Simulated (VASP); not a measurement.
Here is a VASP 6.6.1 calculation.

Contents of INCAR:

```
SYSTEM = AlP
PREC = Accurate ; ENCUT = 400
EDIFF = 1E-6 ; ISMEAR = 0
SIGMA = 0.05 ; LREAL = .FALSE.
LASPH = .TRUE. ; NELM = 120
ALGO = Normal ; ISIF = 2
LWAVE = .FALSE. ; LCHARG = .FALSE.
LDIPOL = .TRUE. ; IDIPOL = 3
DIPOL = 0.5 0.5 0.372 ; GGA = PE
IVDW = 12 ; NBANDS = 16
GGA_COMPAT = .FALSE. ; NELMDL = -8
```

The input KPOINTS:

```
Automatic mesh
0
G
  9 9 1
  0 0 0
```

The input POSCAR:

```
AlP
1.0
    3.9268568308      0.0000000000      0.0000000000
   -1.9634284154      3.4007577725      0.0000000000
    0.0000000000      0.0000000000     17.5035491357
Al P
2 2
Direct
    0.3333333333      0.6666666667      0.2570907172
    0.8888888889      0.1111111111      0.4868598078
    0.6666666667      0.3333333333      0.2571921005
    1.2222222222     -0.2222222222      0.4869611911
```

Potentials or basis: VASP PAW PBE potentials, release 64 (Al, P).

The run is started by

```bash
$ cat potpaw_PBE.64/Al/POTCAR potpaw_PBE.64/P/POTCAR > POTCAR
$ mpirun -np 1 vasp_std > vasp.out
```

Q: What does it give for the dispersion energy per atom?

A: -0.171 eV.

Q: Predict the largest force.

A: 0.156 eV/Å.

Q: What does it give for the band gap on the k mesh?

A: 2.01 eV (least direct gap 2.03 eV).

Forces on the atoms (eV/Å):
```
Al  -0.026  0.015  0.153
Al  -0.034  0.020 -0.122
P    0.012 -0.007  0.011
P    0.049 -0.028 -0.041
```

Caveat: the cell differs from its parent crystal (layers slid over each other).

The PBE+D3(BJ) single point behind this (4 atoms in its input) needed 2.5 min (wall time) on one MPI rank of Intel Xeon (Emerald Rapids). The host was shared, so the time is rough.
